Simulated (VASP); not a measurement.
Here is a VASP 6.6.1 calculation.

INCAR

```
  PREC = Accurate
  ENCUT = 600
  EDIFF = 1E-6
  ISMEAR = 0
  SIGMA = 0.02
  LREAL = F
  LASPH = T
  NELM = 120
  ALGO = Normal
  ISIF = 2
  LWAVE = F
  LCHARG = T
  GGA = PE
  IVDW = 12
  LELF = T
  LVHAR = T
  NBANDS = 11
  GGA_COMPAT = F
```

File KPOINTS:

```
regular mesh
0
Gamma
  12 12 12
```

The input POSCAR:

```
SiC
1.0
    0.0000000000      2.1743829995      2.1743829995
    2.1743829995      0.0000000000      2.1743829995
    2.1743829995      2.1743829995      0.0000000000
Si C
1 1
Direct
    0.0000000000      0.0000000000      0.0000000000
    0.2500000000      0.2500000000      0.2500000000
```

Potentials or basis: VASP PAW PBE potentials, release 64 (Si, C).

Command:

```console
$ cat potpaw_PBE.64/Si/POTCAR potpaw_PBE.64/C/POTCAR > POTCAR
$ mpirun -np 1 vasp_std > vasp.out
```

Predict the pressure.

-0.2 GPa.

Estimate the band gap on the k mesh.

1.35 eV (least direct gap 4.55 eV).

Estimate the dispersion energy per atom.

-0.303 eV.

A k mesh can miss the band edges.

The PBE+D3(BJ) single point behind this (2 atoms in its input) took 13 s (wall time) on one MPI rank of Intel Xeon 8481C. The host was shared with other jobs, which can slow a run.
